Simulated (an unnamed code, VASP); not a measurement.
# One calculation of TiAl3H, two programs

The input INCAR:

```
SYSTEM = TiAl3H
  PREC = Accurate
  ENCUT = 520
  EDIFF = 1E-6
  ISMEAR = 0
  SIGMA = 0.1
  LREAL = .FALSE.
  LASPH = .TRUE.
  NELM = 80
  ALGO = Normal
  ISIF = 2
  LWAVE = .FALSE.
  LCHARG = .FALSE.
  LDIPOL = .TRUE.
  IDIPOL = 3
  DIPOL = 0.5 0.5 0.324
  NBANDS = 33
```

The input KPOINTS:

```
Automatic mesh
0
G
  6 6 1
  0 0 0
```

File POSCAR:

```
TiAl3H
1.0
    5.0133158832      0.0000000000      0.0000000000
    2.1650041019      4.5217356605      0.0000000000
    0.0000000000      0.0000000000     22.0677223531
Al Ti H
6 2 2
Direct
    0.5000000000      0.0000000000      0.1812602105
    0.0000000000      0.5000000000      0.1812602105
    0.0000000000      0.0000000000      0.2418017965
    0.0000000000      0.5000000000      0.3061179612
    0.5000000000      0.0000000000      0.3061179612
    0.5000000000      0.5000000000      0.3655892631
    0.5000000000      0.5000000000      0.2418017965
    0.0000000000      0.0000000000      0.3624433202
    0.0000000000     -0.0748007923      0.5287234526
    0.0000000000      0.0748007923      0.5287234526
```

Input for the unnamed code:

```yaml
crystal:
  lattice:
    - [5.0133158832, 0.0, 0.0]
    - [2.1650041019, 4.5217356605, 0.0]
    - [0.0, 0.0, 22.0677223531]
  atoms:
    - { symbol: Al, position: [0.5, 0.0, 0.1812602105] }
    - { symbol: Al, position: [0.0, 0.5, 0.1812602105] }
    - { symbol: Ti, position: [0.5, 0.5, 0.2418017965] }
    - { symbol: Al, position: [0.0, 0.0, 0.2418017965] }
    - { symbol: Al, position: [0.0, 0.5, 0.3061179612] }
    - { symbol: Al, position: [0.5, 0.0, 0.3061179612] }
    - { symbol: Ti, position: [0.0, 0.0, 0.3624433202] }
    - { symbol: Al, position: [0.5, 0.5, 0.3655892631] }
    - { symbol: H, position: [0.0, -0.0748007923, 0.5287234526] }
    - { symbol: H, position: [0.0, 0.0748007923, 0.5287234526] }
basis:
  ecutwfc: 420
kpoints:
  mp_grid: { grid: [6, 6, 1] }
hamiltonian:
  xc: lda
  pseudopotentials: { kind: paw, paw: { folder: soft_1 } }
scf:
  occupations: { method: gaussian, width: 0.1 }
output:
  forces: true
  eigenvalues: true
efield:
  axis: 3
  dipole_correction: true
  ramp_width: 0.04
```

Alike in both runs: task single point; functional LDA; k mesh 6 × 6 × 1; occupations gaussian, width 0.1 eV; no spin polarisation.

```csv
,VASP,unnamed code
version,VASP 6.6.1,unnamed code
potentials or method,"VASP PAW LDA potentials, release 64 (Al, Ti_sv, H)","scalar-relativistic, plane waves, PAW"
plane-wave cutoff (eV),520,420
valence electrons in the cell,44,44
```

|  | VASP | unnamed code | unnamed code less VASP |
| --- | --- | --- | --- |
| gap on the k mesh at the Fermi level (eV) | none | none | - |
| rms of the force components (eV/Å) | 0.270 | 0.271 | +0.0006 |

The unnamed code warns that its potentials were made for another functional, while VASP's fit it. LDA's correlation is that of Perdew and Zunger in VASP and of Perdew and Wang (1992) in the unnamed code. A gap of «none» marks a metal or a gap that the smearing closes.

Time and hardware:

- unnamed code: 37 s of wall time on 1 thread of an Arm Neoverse V1, started by `dft run input.yaml --threads 1 --pin off --max-ram 3072MiB --backend cpu --events-out ev --progress --plain --runs-dir out`.

Each time is that of a single run on a host shared with other jobs, which can slow it. A time includes anything else that the run computed. The unnamed code was a development build.
